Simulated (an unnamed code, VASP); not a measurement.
## GaCo: VASP beside the unnamed code

```
CELL_PARAMETERS angstrom
2.79978 0.00000 0.00000
0.00000 2.79978 0.00000
0.00000 0.00000 2.79978
ATOMIC_POSITIONS crystal
Ga 0.50000 0.50000 0.50000
Co 0.00000 0.00000 0.00000
```

Alike in both runs: task single point; functional PBE; k mesh 14 × 14 × 14; occupations gaussian, width 0.1 eV; collinear spin.

|  | VASP | unnamed code |
| --- | --- | --- |
| version | VASP 6.6.1 | unnamed code |
| potentials or method | VASP PAW PBE potentials, release 64 (Ga_d, Co) | scalar-relativistic, plane waves, PAW |
| plane-wave cutoff (eV) | 520 | 420 |
| valence electrons in the cell | 22 | 30 |

```tsv
	VASP	unnamed code	unnamed code less VASP
gap on the k mesh at the Fermi level (eV)	none	none	-
pressure (GPa)	19.0	18.7	-0.31
net moment per atom (μB)	0.00	0.00	-0.003
```

A gap of «none» marks a metal or a gap that the smearing closes. VASP's potentials hold 22 valence electrons a cell and the unnamed code's 30, so a difference there can come from the potentials and not from the codes. The unnamed code's warnings: seeded moment not kept.

Time and hardware:

- unnamed code: 27 s of wall time on 1 thread of an Arm Neoverse V1, started by `dft run input.yaml --threads 1 --pin off --max-ram 2560MiB --backend cpu --events-out ev --progress --plain --runs-dir out`.

Each run was timed once on a shared host, so it is rough. A time includes anything else that the run computed. The unnamed code was a development build.
